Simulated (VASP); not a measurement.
# MoS2 in VASP: single point with PBEsol+D3(BJ)

Aim: the single point of MoS2 with PBEsol+D3(BJ).

Everything below comes from runs of VASP 6.6.1. Logs are shortened: lines on timing, memory, paths and dates and some standing lists are left out, and cuts for length are marked.

### 1 The cell of the first run

The cell holds a slab with vacuum, 3 atoms: a = 3.146 Å, b = 3.146 Å, c = 24.520 Å, α = 90.00°, β = 90.00°, γ = 120.00°.

### 2 Single point, PBEsol+D3(BJ)

INCAR

```
SYSTEM = MoS2
PREC     = Accurate       ! precision mode
ENCUT    = 400            ! plane-wave cutoff, eV
EDIFF    = 1E-6           ! SCF threshold, eV
ISMEAR   = 0              ! smearing method
SIGMA    = 0.04           ! smearing width, eV
LREAL    = .False.        ! projectors in reciprocal space
LASPH    = .True.         ! aspherical terms in the spheres
NELM     = 120            ! most SCF steps
ALGO     = Normal         ! electronic algorithm
ISIF     = 2              ! what is computed and relaxed
LWAVE    = .False.        ! write WAVECAR
LCHARG   = .False.        ! write CHGCAR
LDIPOL   = .True.       
IDIPOL   = 3            
DIPOL    = 0.5 0.5 0.376
GGA      = PS             ! functional
IVDW     = 12             ! dispersion correction
NBANDS   = 20             ! bands
GGA_COMPAT= .False.      
NELMDL   = -8
```

KPOINTS

```
regular mesh
0
Gamma
  12 12 1
  0 0 0
```

POSCAR

```
MoS2
1.0
    3.1462484848      0.0000000000      0.0000000000
   -1.5731242424      2.7247311145      0.0000000000
    0.0000000000      0.0000000000     24.5200000000
S Mo
2 1
Direct
    0.6666666667      0.3333333333      0.3125947538
    0.6666666667      0.3333333333      0.4391559017
    0.3333333333      0.6666666667      0.3759764377
```

Potentials or basis: VASP PAW PBE potentials, release 64 (S, Mo_sv).

Started as:

```sh
$ cat potpaw_PBE.64/S/POTCAR potpaw_PBE.64/Mo_sv/POTCAR > POTCAR
$ mpirun -np 1 vasp_std > vasp.out
```

OUTCAR:

```text
SYSTEM = MoS2
   PREC = Accurate
   ENCUT = 400
   EDIFF = 1E-6
   ISMEAR = 0
   LREAL = .False.
   LASPH = .True.
   NELM = 120
   ISIF = 2
   GGA = PS
   IVDW = 12
   NELMDL = -8
 IVDW          = 12

 ion  position               nearest neighbor table
   1  0.667  0.333  0.313-   3 2.39   3 2.39   3 2.39
   2  0.667  0.333  0.439-   3 2.39   3 2.39   3 2.39
   3  0.333  0.667  0.376-   2 2.39   2 2.39   2 2.39   1 2.39   1 2.39   1 2.39

  LATTYP: Found a hexagonal cell.
 ALAT       =     3.1462484848
 C/A-ratio  =     7.7934086003

  Lattice vectors:

 A1 = (   3.1462484848,   0.0000000000,   0.0000000000)
 A2 = (  -1.5731242424,   2.7247311145,   0.0000000000)
 A3 = (   0.0000000000,   0.0000000000,  24.5200000000)

Analysis of symmetry for initial positions (statically):
=====================================================================
 Subroutine PRICEL returns:
 Original cell was already a primitive cell.

 Routine SETGRP: Setting up the symmetry group for a
 hexagonal supercell.

 Subroutine GETGRP returns: Found  6 space group operations
 (whereof  6 operations were pure point group operations)
 out of a pool of 24 trial point group operations.

The static configuration has the point symmetry C_3v.

Analysis of symmetry for dynamics (positions and initial velocities):
=====================================================================
 Subroutine PRICEL returns:
 Original cell was already a primitive cell.

 Routine SETGRP: Setting up the symmetry group for a
 hexagonal supercell.

 Subroutine GETGRP returns: Found  6 space group operations
 (whereof  6 operations were pure point group operations)
 out of a pool of 24 trial point group operations.

The dynamic configuration has the point symmetry C_3v.

 Subroutine INISYM returns: Found  6 space group operations
 (whereof  6 operations are pure point group operations),
 and found     1 'primitive' translations

----------------------------------------------------------------------------------------

                                     Primitive cell

  volume of cell :     210.2021

  direct lattice vectors                    reciprocal lattice vectors
     3.146248485  0.000000000  0.000000000     0.317838850  0.183504346  0.000000000
    -1.573124242  2.724731114  0.000000000     0.000000000  0.367008691  0.000000000
     0.000000000  0.000000000 24.520000000     0.000000000  0.000000000  0.040783034

  length of vectors
     3.146248485  3.146248485 24.520000000     0.367008691  0.367008691  0.040783034

  position of ions in fractional coordinates (direct lattice)
     0.666666667  0.333333333  0.312594754
     0.666666667  0.333333333  0.439155902
     0.333333333  0.666666667  0.375976438

  ion indices of the primitive-cell ions
   primitive index   ion index
                 1           1
                 2           2
                 3           3

----------------------------------------------------------------------------------------

 KPOINTS: regular mesh

Automatic generation of k-mesh.
 Grid dimensions read from file:
 generate k-points for:   12   12    1

 Generating k-lattice:

  Cartesian coordinates                     Fractional coordinates (reciprocal lattice)
     0.026486571  0.015292029  0.000000000     0.083333333  0.000000000  0.000000000
     0.000000000  0.030584058  0.000000000     0.000000000  0.083333333  0.000000000
     0.000000000  0.000000000  0.040783034     0.000000000  0.000000000  1.000000000

  Length of vectors
     0.030584058  0.030584058  0.040783034

  Shift w.r.t. Gamma in fractional coordinates (k-lattice)
     0.000000000  0.000000000  0.000000000

 Subroutine IBZKPT returns following result:
 ===========================================

 Found     19 irreducible k-points:

 Following reciprocal coordinates:
            Coordinates               Weight
  0.000000  0.000000  0.000000      1.000000
  0.083333  0.000000  0.000000      6.000000
  0.166667  0.000000  0.000000      6.000000
  0.250000  0.000000  0.000000      6.000000
  0.333333  0.000000  0.000000      6.000000
  0.416667  0.000000  0.000000      6.000000
[... 11 lines left out ...]
  0.333333  0.250000  0.000000     12.000000
  0.333333  0.333333  0.000000      2.000000
   k-points           NKPTS =     19   k-points in BZ     NKDIM =     19   number of bands    NBANDS=     20
   number of dos      NEDOS =    301   number of ions     NIONS =      3
   total plane-waves  NPLWV =  92160
   dimension x,y,z NGX =    24 NGY =   24 NGZ =  160
   dimension x,y,z NGXF=    48 NGYF=   48 NGZF=  320
   ions per type =               2   1
   NGX,Y,Z   is equivalent  to a cutoff of  12.68, 12.68, 10.85 a.u.
   NGXF,Y,Z  is equivalent  to a cutoff of  25.36, 25.36, 21.70 a.u.
 SYSTEM =  MoS2
   PREC   = accura    normal or accurate (medium, high low for compatibility)
   ISTART =      0    job   : 0-new  1-cont  2-samecut
   ICHARG =      2    charge: 1-file 2-atom 10-const
   ISPIN  =      1    spin polarized calculation?
   LNONCOLLINEAR =      F non collinear calculations
   LSORBIT =      F    spin-orbit coupling
   LASPH  =      T    aspherical Exc in radial PAW
   ENCUT  =  400.0 eV  29.40 Ry    5.42 a.u.   5.13  5.13 39.99*2*pi/ulx,y,z
   NELM   =    120;   NELMIN=  2; NELMDL= -8     # of ELM steps
   EDIFF  = 0.1E-05   stopping-criterion for ELM
   LREAL  =      F    real-space projection
[... 7 lines left out ...]
   TEBEG  =    0.0;   TEEND  =   0.0 temperature during run
   PSTRESS=    0.0 pullay stress
   NELECT =      26.0000    total number of electrons
   NUPDOWN=      -1.0000    fix difference up-down
   EMIN   =  10.00;   EMAX   =-10.00  energy-range for DOS
   EFERMI =   0.00;   METHOD = LEGACY
   ISMEAR =     0;   SIGMA  =   0.04  broadening in eV -4-tet -1-fermi 0-gaus
   EFERMI_NEDOS =   21; number of points for ismear=-14 and -15
   IALGO  =     38    algorithm
   IMIX   =      4    mixing-type and parameters
     AMIX     =   0.40;   BMIX     =  1.00
     AMIX_MAG =   1.60;   BMIX_MAG =  1.00
  volume/ion in A,a.u.               =      70.07       472.84
  Fermi-wavevector in a.u.,A,eV,Ry     =   0.815681  1.541413  9.052434  0.665335
  Thomas-Fermi vector in A             =   1.925813
   LORBIT       =      0    0 simple, 1 ext, 2 COOP (PROOUT), +10 PAW based schemes
   GGA     = PS    functional components
   LHFCALC =     F    Hartree Fock is set to
   AEXX    =    0.0000 exact exchange contribution
   IVDW    =    12    specifies the selected vdW correction
   LEPSILON=     F    determine dielectric tensor
   LRPA    =     F    only Hartree local field effects (RPA)
 non-spin polarized calculation
 Gauss-broadening in eV      SIGMA  =   0.04
  energy-cutoff  :      400.00
  volume of cell :      210.20
 maximum number of plane-waves:      3847
 NGX is ok and might be reduce to    24
   NGX = 11   NGY = 11   NGZ = 79

 dipolmoment           0.000000      0.000000     -0.000079 electrons x Angstroem

 number of electron      25.9999999 magnetization

 dipolmoment           0.000000      0.000000      0.000197 electrons x Angstroem

 Free energy of the ion-electron system (eV)
  ---------------------------------------------------
  ext. energy  EPLUGINS =         0.00000000
  ---------------------------------------------------
  free energy    TOTEN  =       -23.42215145 eV

  energy without entropy =      -23.42215145  energy(sigma->0) =      -23.42215145

 E-fermi :  -2.3922     XC(G=0):  -3.1665

 val. band max:       -2.7254557878   @ k =   0.3333   0.3333   0.0000
 cond. band min:      -0.9445078535   @ k =   0.3333   0.3333   0.0000
 fundamental gap:      1.7809479343
 Fermi energy:        -2.3921651415

 k-point     1 :       0.0000    0.0000    0.0000
  band No.  band energies     occupation
      1     -63.4134      2.00000
      2     -37.6265      2.00000
      3     -37.3705      2.00000
      4     -37.3705      2.00000
      5     -16.9381      2.00000
      6     -15.5569      2.00000
[... 12 lines left out ...]
     19       2.9519      0.00000
     20       3.3873      0.00000

 k-point     2 :       0.0833    0.0000    0.0000
  band No.  band energies     occupation
      1     -63.4105      2.00000
      2     -37.6207      2.00000
      3     -37.3998      2.00000
      4     -37.3771      2.00000
      5     -16.8289      2.00000
      6     -15.5131      2.00000
[... 12 lines left out ...]
     19       3.0908      0.00000
     20       3.5631      0.00000

 k-point     3 :       0.1667    0.0000    0.0000
  band No.  band energies     occupation
      1     -63.4023      2.00000
      2     -37.6048      2.00000
      3     -37.4798      2.00000
      4     -37.3951      2.00000
      5     -16.5179      2.00000
      6     -15.3886      2.00000
[... 12 lines left out ...]
     19       3.4970      0.00000
     20       3.9901      0.00000

 k-point     4 :       0.2500    0.0000    0.0000
  band No.  band energies     occupation
      1     -63.3912      2.00000
      2     -37.5875      2.00000
      3     -37.5829      2.00000
      4     -37.4199      2.00000
      5     -16.0567      2.00000
      6     -15.2055      2.00000
[... 12 lines left out ...]
     19       4.1316      0.00000
     20       4.6567      0.00000

 k-point     5 :       0.3333    0.0000    0.0000
  band No.  band energies     occupation
      1     -63.3800      2.00000
      2     -37.6934      2.00000
      3     -37.5610      2.00000
      4     -37.4445      2.00000
      5     -15.5369      2.00000
      6     -15.0037      2.00000
[... 12 lines left out ...]
     19       4.8179      0.00000
     20       5.2721      0.00000

 k-point     6 :       0.4167    0.0000    0.0000
  band No.  band energies     occupation
      1     -63.3718      2.00000
      2     -37.7698      2.00000
      3     -37.5449      2.00000
      4     -37.4624      2.00000
      5     -15.1013      2.00000
      6     -14.8410      2.00000
[... 12 lines left out ...]
     19       5.0800      0.00000
     20       5.3448      0.00000

 k-point     7 :       0.5000    0.0000    0.0000
  band No.  band energies     occupation
      1     -63.3688      2.00000
      2     -37.7975      2.00000
      3     -37.5391      2.00000
      4     -37.4688      2.00000
      5     -14.9255      2.00000
      6     -14.7776      2.00000
[... 12 lines left out ...]
     19       5.1883      0.00000
     20       5.6474      0.00000
[... 162 lines left out ...]
 k-point    15 :       0.3333    0.1667    0.0000
  band No.  band energies     occupation
      1     -63.3688      2.00000
      2     -37.7444      2.00000
      3     -37.5391      2.00000
      4     -37.5246      2.00000
      5     -14.9483      2.00000
      6     -14.7575      2.00000
[... 12 lines left out ...]
     19       6.0091      0.00000
     20       6.0257      0.00000

 k-point    16 :       0.4167    0.1667    0.0000
  band No.  band energies     occupation
      1     -63.3662      2.00000
      2     -37.7628      2.00000
      3     -37.5362      2.00000
      4     -37.5340      2.00000
      5     -14.7945      2.00000
      6     -14.6962      2.00000
[... 12 lines left out ...]
     19       6.5315      0.00000
     20       6.5508      0.00000

 k-point    17 :       0.2500    0.2500    0.0000
  band No.  band energies     occupation
      1     -63.3688      2.00000
      2     -37.7192      2.00000
      3     -37.5506      2.00000
      4     -37.5390      2.00000
      5     -14.9558      2.00000
      6     -14.7508      2.00000
[... 12 lines left out ...]
     19       5.7448      0.00000
     20       6.0434      0.00000

 k-point    18 :       0.3333    0.2500    0.0000
  band No.  band energies     occupation
      1     -63.3647      2.00000
      2     -37.7244      2.00000
      3     -37.5931      2.00000
      4     -37.5310      2.00000
      5     -14.7189      2.00000
      6     -14.6462      2.00000
[... 12 lines left out ...]
     19       5.5802      0.00000
     20       6.6648      0.00000

 k-point    19 :       0.3333    0.3333    0.0000
  band No.  band energies     occupation
      1     -63.3632      2.00000
      2     -37.6927      2.00000
      3     -37.6427      2.00000
      4     -37.5281      2.00000
      5     -14.6338      2.00000
      6     -14.6013      2.00000
[... 12 lines left out ...]
     19       4.9387      0.00000
     20       6.9585      0.00000

------------------------ aborting loop because EDIFF is reached ----------------------------------------

 vacuum level on the upper side and lower side of the slab       (xc-potential included)        -0.008        -0.012

 Edisp (eV)   -0.73690

 E8    (eV) :    -0.4831

  FORCE on cell =-STRESS in cart. coord.  units (eV):
  Direction    XX          YY          ZZ          XY          YZ          ZX
  --------------------------------------------------------------------------------------
  -------------------------------------------------------------------------------------
  Total      -0.91357    -0.91357     0.02559    -0.00000     0.00000    -0.00000
  in kB      -6.96332    -6.96332     0.19504    -0.00000     0.00000    -0.00000
  external pressure =       -4.58 kB  Pullay stress =        0.00 kB

 VOLUME and BASIS-vectors are now :
 -----------------------------------------------------------------------------
  energy-cutoff  :      400.00
  volume of cell :      210.20
      direct lattice vectors                 reciprocal lattice vectors
     3.146248485  0.000000000  0.000000000     0.317838850  0.183504346  0.000000000
    -1.573124242  2.724731114  0.000000000     0.000000000  0.367008691  0.000000000
     0.000000000  0.000000000 24.520000000     0.000000000  0.000000000  0.040783034

 POSITION                                       TOTAL-FORCE (eV/Angst)
 -----------------------------------------------------------------------------------
      1.57312      0.90824      7.66482         0.000000      0.000000     -0.006116
      1.57312      0.90824     10.76810        -0.000000     -0.000000      0.084890
     -0.00000      1.81649      9.21894         0.000000     -0.000000     -0.078774
 -----------------------------------------------------------------------------------
    total drift:                                0.000000      0.000000     -0.000083

  FREE ENERGIE OF THE ION-ELECTRON SYSTEM (eV)
  ---------------------------------------------------
  free  energy   TOTEN  =       -24.1590517397 eV

  energy  without entropy=      -24.1590517397  energy(sigma->0) =      -24.15905174

 vacuum level on the upper side and lower side of the slab         3.221         3.218
```

It took 3.2 min on 1 thread of Intel Xeon 8259CL, shared host; peak memory 0.29 GiB.

Results:

* Free energy: -24.1591 eV
* Largest force: 0.085 eV/Å
* Band gap on the k mesh: 1.78 eV
* Dispersion energy per atom: -0.246 eV

Forces in eV/Å, atoms in the order of the input:
```
S    0.000  0.000 -0.006
S    0.000  0.000  0.085
Mo   0.000  0.000 -0.079
```

Levels at points of the mesh, in eV from the valence-band top:
| k point | band 10 | band 11 | band 12 | band 13 | band 14 | band 15 | band 16 | band 17 |
| --- | --- | --- | --- | --- | --- | --- | --- | --- |
| (0.00, 0.00, 0.00) | -1.81 | -1.48 | -1.48 | -0.03 | 2.90 | 2.90 | 3.19 | 3.19 |
| (0.50, 0.00, 0.00) | -3.22 | -1.89 | -0.90 | -0.64 | 2.39 | 2.91 | 3.98 | 4.51 |

Caveat: the PAW data sets were made with another functional, which shifts forces and pressure a little.
